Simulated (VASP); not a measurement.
# C in VASP: single point with PBEsol

Aim: the single point of C with PBEsol.

Program: VASP 6.6.1. These are calculated values, not measurements. Logs are shortened: lines on timing, memory, paths and dates and some standing lists are left out, and cuts for length are marked.

**1. The cell of the first run**

The cell holds a sheet with vacuum, 2 atoms: a = 2.459 Å, b = 2.459 Å, c = 23.800 Å, α = 90.00°, β = 90.00°, γ = 120.00°.

**2. Single point, PBEsol**

INCAR reads:

```
SYSTEM = C
PREC = Accurate
ENCUT = 520
EDIFF = 1E-6
ISMEAR = 0
SIGMA = 0.03
LREAL = .False.
LASPH = .True.
NELM = 120
ALGO = Normal
ISIF = 2
LWAVE = .False.
LCHARG = .True.
LDIPOL = .True.
IDIPOL = 3
DIPOL = 0.5 0.5 0.294
GGA = PS
LELF = .True.
LVHAR = .True.
LVACPOTAV = .True.
NBANDS = 11
GGA_COMPAT = .False.
NELMDL = -8
```

KPOINTS reads:

```
Automatic mesh
0
Gamma
  18 18 1
  0 0 0
```

POSCAR reads:

```
C
1.0
    2.4586883943      0.0000000000      0.0000000000
   -1.2293441971      2.1292866094      0.0000000000
    0.0000000000      0.0000000000     23.8000000000
C
2
Direct
    0.3333333333      0.6666666667      0.2941176471
    0.6666666667      0.3333333333      0.2941176471
```

Potentials or basis: VASP PAW PBE potentials, release 64 (C).

Run with:

```bash
cat potpaw_PBE.64/C/POTCAR > POTCAR
mpirun -np 1 vasp_std > vasp.out
```

OUTCAR:

```text
SYSTEM = C
   PREC = Accurate
   ENCUT = 520
   EDIFF = 1E-6
   ISMEAR = 0
   LREAL = .False.
   LASPH = .True.
   NELM = 120
   ISIF = 2
   GGA = PS
   NELMDL = -8

 ion  position               nearest neighbor table
   1  0.333  0.667  0.294-   2 1.42   2 1.42   2 1.42
   2  0.667  0.333  0.294-   1 1.42   1 1.42   1 1.42

  LATTYP: Found a hexagonal cell.
 ALAT       =     2.4586883943
 C/A-ratio  =     9.6799578406

  Lattice vectors:

 A1 = (   2.4586883943,   0.0000000000,   0.0000000000)
 A2 = (  -1.2293441971,   2.1292866094,   0.0000000000)
 A3 = (   0.0000000000,   0.0000000000,  23.8000000000)

Analysis of symmetry for initial positions (statically):
=====================================================================
 Subroutine PRICEL returns:
 Original cell was already a primitive cell.

 Routine SETGRP: Setting up the symmetry group for a
 hexagonal supercell.

 Subroutine GETGRP returns: Found 24 space group operations
 (whereof 12 operations were pure point group operations)
 out of a pool of 24 trial point group operations.

The static configuration has the point symmetry C_6v.
 The point group associated with its full space group is D_6h.

Analysis of symmetry for dynamics (positions and initial velocities):
=====================================================================
 Subroutine PRICEL returns:
 Original cell was already a primitive cell.

 Routine SETGRP: Setting up the symmetry group for a
 hexagonal supercell.

 Subroutine GETGRP returns: Found 24 space group operations
 (whereof 12 operations were pure point group operations)
 out of a pool of 24 trial point group operations.

The dynamic configuration has the point symmetry C_6v.
 The point group associated with its full space group is D_6h.

 Subroutine INISYM returns: Found 24 space group operations
 (whereof 12 operations are pure point group operations),
 and found     1 'primitive' translations

----------------------------------------------------------------------------------------

                                     Primitive cell

  volume of cell :     124.5990

  direct lattice vectors                    reciprocal lattice vectors
     2.458688394  0.000000000  0.000000000     0.406720918  0.234820431  0.000000000
    -1.229344197  2.129286609  0.000000000     0.000000000  0.469640863  0.000000000
     0.000000000  0.000000000 23.800000000     0.000000000  0.000000000  0.042016807

  length of vectors
     2.458688394  2.458688394 23.800000000     0.469640863  0.469640863  0.042016807

  position of ions in fractional coordinates (direct lattice)
     0.333333333  0.666666667  0.294117647
     0.666666667  0.333333333  0.294117647

  ion indices of the primitive-cell ions
   primitive index   ion index
                 1           1
                 2           2

----------------------------------------------------------------------------------------

 KPOINTS: Automatic mesh

Automatic generation of k-mesh.
 Grid dimensions read from file:
 generate k-points for:   18   18    1

 Generating k-lattice:

  Cartesian coordinates                     Fractional coordinates (reciprocal lattice)
     0.022595607  0.013045580  0.000000000     0.055555556  0.000000000  0.000000000
     0.000000000  0.026091159  0.000000000     0.000000000  0.055555556  0.000000000
     0.000000000  0.000000000  0.042016807     0.000000000  0.000000000  1.000000000

  Length of vectors
     0.026091159  0.026091159  0.042016807

  Shift w.r.t. Gamma in fractional coordinates (k-lattice)
     0.000000000  0.000000000  0.000000000

 Subroutine IBZKPT returns following result:
 ===========================================

 Found     37 irreducible k-points:

 Following reciprocal coordinates:
            Coordinates               Weight
  0.000000  0.000000  0.000000      1.000000
  0.055556 -0.000000  0.000000      6.000000
  0.111111 -0.000000  0.000000      6.000000
  0.166667  0.000000  0.000000      6.000000
  0.222222  0.000000  0.000000      6.000000
  0.277778  0.000000  0.000000      6.000000
[... 16 lines left out ...]
  0.333333  0.111111  0.000000     12.000000
  0.388889  0.111111  0.000000     12.000000
 [... further k-points ...]
   k-points           NKPTS =     37   k-points in BZ     NKDIM =     37   number of bands    NBANDS=     11
   number of dos      NEDOS =    301   number of ions     NIONS =      2
   total plane-waves  NPLWV =  58320
   dimension x,y,z NGX =    18 NGY =   18 NGZ =  180
   dimension x,y,z NGXF=    36 NGYF=   36 NGZF=  360
   ions per type =               2
   NGX,Y,Z   is equivalent  to a cutoff of  12.17, 12.17, 12.57 a.u.
   NGXF,Y,Z  is equivalent  to a cutoff of  24.34, 24.34, 25.15 a.u.
 SYSTEM =  C
   PREC   = accura    normal or accurate (medium, high low for compatibility)
   ISTART =      0    job   : 0-new  1-cont  2-samecut
   ICHARG =      2    charge: 1-file 2-atom 10-const
   ISPIN  =      1    spin polarized calculation?
   LNONCOLLINEAR =      F non collinear calculations
   LSORBIT =      F    spin-orbit coupling
   LASPH  =      T    aspherical Exc in radial PAW
   ENCUT  =  520.0 eV  38.22 Ry    6.18 a.u.   4.57  4.57 44.25*2*pi/ulx,y,z
   NELM   =    120;   NELMIN=  2; NELMDL= -8     # of ELM steps
   EDIFF  = 0.1E-05   stopping-criterion for ELM
   LREAL  =      F    real-space projection
   EDIFFG = 0.1E-04   stopping-criterion for IOM
   NSW    =      0    number of steps for IOM
   IBRION =     -1    ionic relax: 0-MD 1-quasi-New 2-CG
   NFREE  =      0    steps in history (QN), initial steepest desc. (CG)
   ISIF   =      2    stress and relaxation
   ISYM   =      2    0-nonsym 1-usesym 2-fastsym
   POTIM  = 0.5000    time-step for ionic-motion
   TEBEG  =    0.0;   TEEND  =   0.0 temperature during run
   PSTRESS=    0.0 pullay stress
   NELECT =       8.0000    total number of electrons
   NUPDOWN=      -1.0000    fix difference up-down
   EMIN   =  10.00;   EMAX   =-10.00  energy-range for DOS
   EFERMI =   0.00;   METHOD = LEGACY
   ISMEAR =     0;   SIGMA  =   0.03  broadening in eV -4-tet -1-fermi 0-gaus
   EFERMI_NEDOS =   21; number of points for ismear=-14 and -15
   IALGO  =     38    algorithm
   IMIX   =      4    mixing-type and parameters
     AMIX     =   0.40;   BMIX     =  1.00
     AMIX_MAG =   1.60;   BMIX_MAG =  1.00
  volume/ion in A,a.u.               =      62.30       420.42
  Fermi-wavevector in a.u.,A,eV,Ry     =   0.655541  1.238793  5.846889  0.429734
  Thomas-Fermi vector in A             =   1.726450
   LORBIT       =      0    0 simple, 1 ext, 2 COOP (PROOUT), +10 PAW based schemes
   GGA     = PS    functional components
   LHFCALC =     F    Hartree Fock is set to
   AEXX    =    0.0000 exact exchange contribution
   IVDW    =     0    specifies the selected vdW correction
   LEPSILON=     F    determine dielectric tensor
   LRPA    =     F    only Hartree local field effects (RPA)
 non-spin polarized calculation
 Gauss-broadening in eV      SIGMA  =   0.03
  energy-cutoff  :      520.00
  volume of cell :      124.60
 maximum number of plane-waves:      3406
   NGX =  9   NGY =  9   NGZ = 89

 dipolmoment           0.000000      0.000000     -0.000000 electrons x Angstroem

 number of electron       7.9999997 magnetization

 dipolmoment           0.000000      0.000000      0.000001 electrons x Angstroem

 Free energy of the ion-electron system (eV)
  ---------------------------------------------------
  ext. energy  EPLUGINS =         0.00000000
  ---------------------------------------------------
  free energy    TOTEN  =       -19.28209581 eV

  energy without entropy =      -19.28188685  energy(sigma->0) =      -19.28199133

 E-fermi :  -3.0345     XC(G=0):  -1.8186

 val. band max:       -3.0344753383   @ k =   0.3333   0.3333   0.0000
 cond. band min:      -3.0344753332   @ k =   0.3333   0.3333   0.0000
 fundamental gap:      0.0000000051
 Fermi energy:        -3.0344753359

 k-point     1 :       0.0000    0.0000    0.0000
  band No.  band energies     occupation
      1     -22.5901      2.00000
      2     -10.7433      2.00000
      3      -6.0373      2.00000
      4      -6.0373      2.00000
      5       0.3434      0.00000
      6       1.1225      0.00000
      7       1.3633      0.00000
      8       1.9680      0.00000
      9       2.2880      0.00000
     10       3.4195      0.00000
     11       3.8488      0.00000

 k-point     2 :       0.0556   -0.0000    0.0000
  band No.  band energies     occupation
      1     -22.5167      2.00000
      2     -10.6553      2.00000
      3      -6.3359      2.00000
      4      -6.1966      2.00000
      5       0.4427      0.00000
      6       1.2236      0.00000
      7       1.4655      0.00000
      8       2.0695      0.00000
      9       2.3894      0.00000
     10       3.5204      0.00000
     11       3.9489      0.00000

 k-point     3 :       0.1111   -0.0000    0.0000
  band No.  band energies     occupation
      1     -22.2970      2.00000
      2     -10.3922      2.00000
      3      -7.1564      2.00000
      4      -6.6191      2.00000
      5       0.7408      0.00000
      6       1.5267      0.00000
      7       1.7722      0.00000
      8       2.3740      0.00000
      9       2.6937      0.00000
     10       3.8229      0.00000
     11       4.2489      0.00000

 k-point     4 :       0.1667    0.0000    0.0000
  band No.  band energies     occupation
      1     -21.9318      2.00000
      2      -9.9572      2.00000
      3      -8.3356      2.00000
      4      -7.1866      2.00000
      5       1.2374      0.00000
      6       2.0310      0.00000
      7       2.2832      0.00000
      8       2.8810      0.00000
      9       3.2006      0.00000
     10       4.3256      0.00000
     11       4.7435      0.00000

 k-point     5 :       0.2222    0.0000    0.0000
  band No.  band energies     occupation
      1     -21.4232      2.00000
      2      -9.7167      2.00000
      3      -9.3566      2.00000
      4      -7.7889      2.00000
      5       1.9318      0.00000
      6       2.7331      0.00000
      7       2.9987      0.00000
      8       3.5874      0.00000
      9       3.9091      0.00000
     10       4.9447      0.00000
     11       5.1242      0.00000
[... 211 lines left out ...]
 k-point    21 :       0.2222    0.1111    0.0000
  band No.  band energies     occupation
      1     -20.5595      2.00000
      2     -11.1740      2.00000
      3      -9.1809      2.00000
      4      -8.3504      2.00000
      5       3.1218      0.00000
      6       3.1820      0.00000
      7       3.9517      0.00000
      8       4.2254      0.00000
      9       4.8063      0.00000
     10       5.1260      0.00000
     11       6.1073      0.00000

 k-point    22 :       0.2778    0.1111    0.0000
  band No.  band energies     occupation
      1     -19.7778      2.00000
      2     -12.5686      2.00000
      3      -9.6939      2.00000
      4      -7.4683      2.00000
      5       1.7248      0.00000
      6       4.2047      0.00000
      7       5.0425      0.00000
      8       5.3488      0.00000
      9       5.9143      0.00000
     10       5.9371      0.00000
     11       6.2646      0.00000

 k-point    23 :       0.3333    0.1111    0.0000
  band No.  band energies     occupation
      1     -18.8709      2.00000
      2     -13.9535      2.00000
      3     -10.0659      2.00000
      4      -6.5035      2.00000
      5       0.3013      0.00000
      6       5.4507      0.00000
      7       5.8218      0.00000
      8       6.3231      0.00000
      9       6.6795      0.00000
     10       7.2165      0.00000
     11       7.5657      0.00000

 k-point    24 :       0.3889    0.1111    0.0000
  band No.  band energies     occupation
      1     -17.8662      2.00000
      2     -15.2590      2.00000
      3     -10.2914      2.00000
      4      -5.5930      2.00000
      5      -0.9028      0.00000
      6       5.6702      0.00000
      7       6.9501      0.00000
      8       7.7557      0.00000
      9       8.2110      0.00000
     10       8.6934      0.00000
     11       9.0773      0.00000

 [... further k-points ...]

------------------------ aborting loop because EDIFF is reached ----------------------------------------

  FORCE on cell =-STRESS in cart. coord.  units (eV):
  Direction    XX          YY          ZZ          XY          YZ          ZX
  --------------------------------------------------------------------------------------
  -------------------------------------------------------------------------------------
  Total        0.1227331      0.1227331     -0.0103661      0.0000000      0.0000000      0.0000000
  in kB        1.5781840      1.5781840     -0.1332940      0.0000000      0.0000000      0.0000000
  external PRESSURE =       1.0076913 kB  Pullay stress =       0.0000000 kB

 VOLUME and BASIS-vectors are now :
 -----------------------------------------------------------------------------
  energy-cutoff  :      520.00
  volume of cell :      124.60
      direct lattice vectors                 reciprocal lattice vectors
     2.458688394  0.000000000  0.000000000     0.406720918  0.234820431  0.000000000
    -1.229344197  2.129286609  0.000000000     0.000000000  0.469640863  0.000000000
     0.000000000  0.000000000 23.800000000     0.000000000  0.000000000  0.042016807

 POSITION                                       TOTAL-FORCE (eV/Angst)
 -----------------------------------------------------------------------------------
     -0.00000      1.41952      7.00000         0.000000      0.000000      0.000000
      1.22934      0.70976      7.00000        -0.000000      0.000000      0.000000
 -----------------------------------------------------------------------------------
    total drift:                                0.000000      0.000000      0.000006

  FREE ENERGIE OF THE ION-ELECTRON SYSTEM (eV)
  ---------------------------------------------------
  free  energy   TOTEN  =       -19.2820958108 eV

  energy  without entropy=      -19.2818868517  energy(sigma->0) =      -19.28199133

 vacuum level on the upper side and lower side of the slab         1.271         1.271
```

Wall time 70 s (1 thread of Intel Xeon (Emerald Rapids), shared host); peak memory 0.23 GiB.

What came out:

| Quantity | Value |
| --- | --- |
| Free energy | -19.2821 eV |
| Band gap on the k mesh | zero (filled and empty bands touch) |

Caveat: the PAW data sets were made with another functional, which shifts forces and pressure a little.
